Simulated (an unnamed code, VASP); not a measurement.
# Two plane-wave programs on CdS

```
Cd S
1.0
     0.00000    3.77728    6.40380
     1.94501    0.00000    6.40380
     1.94501    3.77728    0.00000
Cd S
2 2
Direct
  0.93246 0.93246 0.56754
  0.68246 0.68246 0.31754
  0.31754 0.31754 0.68246
  0.56754 0.56754 0.93246
```

Alike in both runs: functional PBE; k mesh 6 × 6 × 6; occupations gaussian, width 0.1 eV; no spin polarisation.

The unnamed code relaxed the structure, and its values are those at the end. VASP's run is a single point on that final structure, the one shown.

|  | VASP | unnamed code |
| --- | --- | --- |
| version | VASP 6.6.1 | unnamed code |
| potentials or method | VASP PAW PBE potentials, release 64 (Cd, S) | scalar-relativistic, plane waves, PAW |
| plane-wave cutoff (eV) | 520 | 420 |
| valence electrons in the cell | 36 | 52 |

The unnamed code gave:

```
gap on the k mesh at the Fermi level (eV) : 0.74
least direct gap on the mesh (eV)         : 0.74
pressure (GPa)                            : -0.1
rms of the force components (eV/Å)        : 0.003
```

Problem. Estimate VASP's values.

Solution. gap on the k mesh at the Fermi level (eV): 0.74; least direct gap on the mesh (eV): 0.74; pressure (GPa): 0.3; rms of the force components (eV/Å): 0.001.

VASP's potentials hold 36 valence electrons a cell and the unnamed code's 52, so a difference there can come from the potentials and not from the codes.

Cost of the runs:

|  | unnamed code | VASP |
| --- | --- | --- |
| wall time | 75 s | not given |
| run on | 1 thread | 1 core |
| processor | Arm Neoverse V1 | Intel Xeon 6975P-C (Granite Rapids) |
| launch command | `dft run input.yaml --threads 1 --pin off --max-ram 2560MiB --backend cpu --events-out ev --progress --plain --runs-dir out` | `mpirun -np 1 vasp_std > vasp.out` |

Each time is that of a single run on a shared host, so it is rough. The unnamed code's time covers its whole relaxation, of 6 steps. The unnamed code was a development build.
